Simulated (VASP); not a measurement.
# GaAs (F-43m) in VASP: single point with PBE

Aim: the single point of GaAs with PBE.

All numbers are computed with VASP 6.6.1; they aren't measurements. Logs are shortened: lines on timing, memory, paths and dates and some standing lists are left out, and cuts for length are marked.

### Step 1. The cell of the first run

Symmetry: F-43m, No. 216, cubic system. The conventional cell has a = 5.665 Å, b = 5.665 Å, c = 5.665 Å, α = 90.00°, β = 90.00°, γ = 90.00°. Within 3.2 Å of Ga (site symmetry -43m) lie 4 As at 2.45 Å. As (site symmetry -43m) has 4 Ga at 2.45 Å within 3.2 Å.

### Step 2. Single point, PBE

Input file INCAR:

```
SYSTEM = GaAs
PREC = Accurate ; ENCUT = 500
EDIFF = 1E-6 ; ISMEAR = 0
SIGMA = 0.01 ; LREAL = .False.
LASPH = .True. ; NELM = 120
ALGO = Normal ; ISIF = 2
LWAVE = .False. ; LCHARG = .False.
GGA = PE ; NBANDS = 46
GGA_COMPAT = .False.
```

Input file KPOINTS:

```
Automatic mesh
0
Gamma
  3 3 3
  0 0 0
```

Input file POSCAR:

```
GaAs
1.0
    5.6649742033      0.0000000000      0.0000000000
    0.0000000000      0.0000000000     -5.6649742033
    0.0000000000      5.6649742033      0.0000000000
Ga As
4 4
Direct
    0.0000000000      0.0000000000      0.0000000000
    0.0000000000      0.5000000000      0.5000000000
    0.5000000000      0.0000000000      0.5000000000
    0.5000000000      0.5000000000      0.0000000000
    0.2500000000      0.2500000000      0.2500000000
    0.2500000000      0.7500000000      0.7500000000
    0.7500000000      0.2500000000      0.7500000000
    0.7500000000      0.7500000000      0.2500000000
```

Potentials or basis: VASP PAW PBE potentials, release 64 (Ga_d, As).

The run is started by

```bash
$ cat potpaw_PBE.64/Ga_d/POTCAR potpaw_PBE.64/As/POTCAR > POTCAR
$ mpirun -np 1 vasp_std > vasp.out
```

OUTCAR:

```text
SYSTEM = GaAs
   PREC = Accurate
   ENCUT = 500
   EDIFF = 1E-6
   ISMEAR = 0
   LREAL = .False.
   LASPH = .True.
   NELM = 120
   ISIF = 2
   GGA = PE

 ion  position               nearest neighbor table
   1  0.000  0.000  0.000-   5 2.45   6 2.45   7 2.45   8 2.45
   2  0.000  0.500  0.500-   5 2.45   6 2.45   7 2.45   8 2.45
   3  0.500  0.000  0.500-   5 2.45   6 2.45   7 2.45   8 2.45
   4  0.500  0.500  0.000-   5 2.45   6 2.45   7 2.45   8 2.45
   5  0.250  0.250  0.250-   1 2.45   2 2.45   3 2.45   4 2.45
   6  0.250  0.750  0.750-   1 2.45   2 2.45   3 2.45   4 2.45
   7  0.750  0.250  0.750-   1 2.45   2 2.45   3 2.45   4 2.45
   8  0.750  0.750  0.250-   1 2.45   2 2.45   3 2.45   4 2.45

  LATTYP: Found a simple cubic cell.
 ALAT       =     5.6649742033

  Lattice vectors:

 A1 = (   5.6649742033,   0.0000000000,   0.0000000000)
 A2 = (   0.0000000000,   0.0000000000,  -5.6649742033)
 A3 = (   0.0000000000,   5.6649742033,   0.0000000000)

Analysis of symmetry for initial positions (statically):
=====================================================================
 Subroutine PRICEL returns following result:

  LATTYP: Found a face centered cubic cell.
 ALAT       =     5.6649742033

  Lattice vectors:

 A1 = (   2.8324871017,   0.0000000000,   2.8324871017)
 A2 = (   2.8324871017,   2.8324871016,   0.0000000000)
 A3 = (   0.0000000000,   2.8324871017,   2.8324871017)

   4 primitive cells build up your supercell.

 Routine SETGRP: Setting up the symmetry group for a
 simple cubic supercell.

 Subroutine GETGRP returns: Found 24 space group operations
 (whereof 24 operations were pure point group operations)
 out of a pool of 48 trial point group operations.

The static configuration has the point symmetry T_d .

Analysis of symmetry for dynamics (positions and initial velocities):
=====================================================================
 Subroutine PRICEL returns following result:

  LATTYP: Found a face centered cubic cell.
 ALAT       =     5.6649742033

  Lattice vectors:

 A1 = (   2.8324871017,   0.0000000000,   2.8324871017)
[... 89 lines left out ...]
   ENCUT  =  500.0 eV  36.75 Ry    6.06 a.u.  10.33 10.33 10.33*2*pi/ulx,y,z
   NELM   =    120;   NELMIN=  2; NELMDL= -5     # of ELM steps
   EDIFF  = 0.1E-05   stopping-criterion for ELM
   LREAL  =      F    real-space projection
   EDIFFG = 0.1E-04   stopping-criterion for IOM
   NSW    =      0    number of steps for IOM
   IBRION =     -1    ionic relax: 0-MD 1-quasi-New 2-CG
   NFREE  =      0    steps in history (QN), initial steepest desc. (CG)
   ISIF   =      2    stress and relaxation
   ISYM   =      2    0-nonsym 1-usesym 2-fastsym
   POTIM  = 0.5000    time-step for ionic-motion
   TEBEG  =    0.0;   TEEND  =   0.0 temperature during run
   PSTRESS=    0.0 pullay stress
   NELECT =      72.0000    total number of electrons
   NUPDOWN=      -1.0000    fix difference up-down
   EMIN   =  10.00;   EMAX   =-10.00  energy-range for DOS
   EFERMI =   0.00;   METHOD = LEGACY
   ISMEAR =     0;   SIGMA  =   0.01  broadening in eV -4-tet -1-fermi 0-gaus
   EFERMI_NEDOS =   21; number of points for ismear=-14 and -15
   IALGO  =     38    algorithm
   IMIX   =      4    mixing-type and parameters
     AMIX     =   0.40;   BMIX     =  1.00
     AMIX_MAG =   1.60;   BMIX_MAG =  1.00
  volume/ion in A,a.u.               =      22.72       153.36
  Fermi-wavevector in a.u.,A,eV,Ry     =   1.202230  2.271886 19.665290  1.445358
  Thomas-Fermi vector in A             =   2.338018
   LORBIT       =      0    0 simple, 1 ext, 2 COOP (PROOUT), +10 PAW based schemes
   GGA     = PE    functional components
   LHFCALC =     F    Hartree Fock is set to
   AEXX    =    0.0000 exact exchange contribution
   IVDW    =     0    specifies the selected vdW correction
   LEPSILON=     F    determine dielectric tensor
   LRPA    =     F    only Hartree local field effects (RPA)
 non-spin polarized calculation
 Gauss-broadening in eV      SIGMA  =   0.01
  energy-cutoff  :      500.00
  volume of cell :      181.80
 maximum number of plane-waves:      4625
 NGX is ok and might be reduce to    42

 number of electron      72.0000082 magnetization

 Free energy of the ion-electron system (eV)
  ---------------------------------------------------
  ext. energy  EPLUGINS =         0.00000000
  ---------------------------------------------------
  free energy    TOTEN  =       -32.90862341 eV

  energy without entropy =      -32.90862341  energy(sigma->0) =      -32.90862341

 E-fermi :   3.9495     XC(G=0):  -9.5556

 val. band max:        3.8863258545   @ k =   0.0000   0.0000   0.0000
 cond. band min:       4.3585798095   @ k =   0.0000   0.0000   0.0000
 fundamental gap:      0.4722539550
 Fermi energy:         3.9494930651

 k-point     1 :       0.0000    0.0000    0.0000
  band No.  band energies     occupation
      1     -11.0336      2.00000
      2     -11.0336      2.00000
      3     -11.0336      2.00000
      4     -10.9255      2.00000
      5     -10.9255      2.00000
      6     -10.9255      2.00000
[... 185 lines left out ...]
     45       8.5694      0.00000
     46       9.6446      0.00000

------------------------ aborting loop because EDIFF is reached ----------------------------------------

  FORCE on cell =-STRESS in cart. coord.  units (eV):
  Direction    XX          YY          ZZ          XY          YZ          ZX
  --------------------------------------------------------------------------------------
  -------------------------------------------------------------------------------------
  Total        3.3602435      3.3602435      3.3602435      0.0000000      0.0000000     -0.0000000
  in kB       29.6133490     29.6133490     29.6133490      0.0000000      0.0000000     -0.0000000
  external PRESSURE =      29.6133490 kB  Pullay stress =       0.0000000 kB

 VOLUME and BASIS-vectors are now :
 -----------------------------------------------------------------------------
  energy-cutoff  :      500.00
  volume of cell :      181.80
      direct lattice vectors                 reciprocal lattice vectors
     5.664974203  0.000000000  0.000000000     0.176523310  0.000000000  0.000000000
     0.000000000  0.000000000 -5.664974203     0.000000000  0.000000000 -0.176523310
     0.000000000  5.664974203  0.000000000     0.000000000  0.176523310  0.000000000

 POSITION                                       TOTAL-FORCE (eV/Angst)
 -----------------------------------------------------------------------------------
      0.00000      0.00000      0.00000         0.000000     -0.000000      0.000000
      0.00000      2.83249     -2.83249         0.000000     -0.000000     -0.000000
      2.83249      2.83249      0.00000        -0.000000      0.000000      0.000000
      2.83249      0.00000     -2.83249        -0.000000      0.000000     -0.000000
      1.41624      1.41624     -1.41624        -0.000000     -0.000000     -0.000000
      1.41624      4.24873     -4.24873        -0.000000     -0.000000     -0.000000
      4.24873      4.24873     -1.41624         0.000000     -0.000000      0.000000
      4.24873      1.41624     -4.24873         0.000000      0.000000     -0.000000
 -----------------------------------------------------------------------------------
    total drift:                                0.000000     -0.000000      0.000000

  FREE ENERGIE OF THE ION-ELECTRON SYSTEM (eV)
  ---------------------------------------------------
  free  energy   TOTEN  =       -32.9086234093 eV

  energy  without entropy=      -32.9086234093  energy(sigma->0) =      -32.90862341
```

OSZICAR:

```text
N       E                     dE             d eps       ncg     rms          rms(c)
DAV:   1     0.626424877053E+03    0.62642E+03   -0.32471E+04   410   0.218E+03
DAV:   2     0.639457637247E+02   -0.56248E+03   -0.54277E+03   400   0.568E+02
DAV:   3    -0.276080895338E+02   -0.91554E+02   -0.89425E+02   424   0.167E+02
DAV:   4    -0.334175024802E+02   -0.58094E+01   -0.57674E+01   458   0.417E+01
DAV:   5    -0.335587390313E+02   -0.14124E+00   -0.14114E+00   424   0.657E+00    0.589E+00
DAV:   6    -0.329764421674E+02    0.58230E+00   -0.10359E+00   508   0.111E+01    0.335E+00
DAV:   7    -0.329023166139E+02    0.74126E-01   -0.55750E-01   400   0.305E+00    0.107E+00
DAV:   8    -0.329074875577E+02   -0.51709E-02   -0.10826E-01   440   0.327E+00    0.245E-01
DAV:   9    -0.329079939522E+02   -0.50639E-03   -0.16110E-02   454   0.163E+00    0.894E-02
DAV:  10    -0.329083125742E+02   -0.31862E-03   -0.28645E-03   404   0.398E-01    0.438E-02
DAV:  11    -0.329086317762E+02   -0.31920E-03   -0.86734E-04   480   0.122E-01    0.181E-02
DAV:  12    -0.329086223139E+02    0.94623E-05   -0.28866E-05   494   0.357E-02    0.107E-02
DAV:  13    -0.329086241815E+02   -0.18675E-05   -0.21419E-05   352   0.146E-02    0.682E-03
DAV:  14    -0.329086234093E+02    0.77215E-06   -0.36768E-06   326   0.954E-03
   1 F= -.32908623E+02 E0= -.32908623E+02  d E =-.294027E-20
```

Wall time 61 s (1 thread of Intel Xeon 8481C, shared host); peak memory 0.26 GiB.

Results:

* Free energy: -32.9086 eV
* Pressure: 3.0 GPa
* Band gap on the k mesh: 0.47 eV

Caveat: semilocal functionals underestimate gaps, and a narrow one can read as zero.
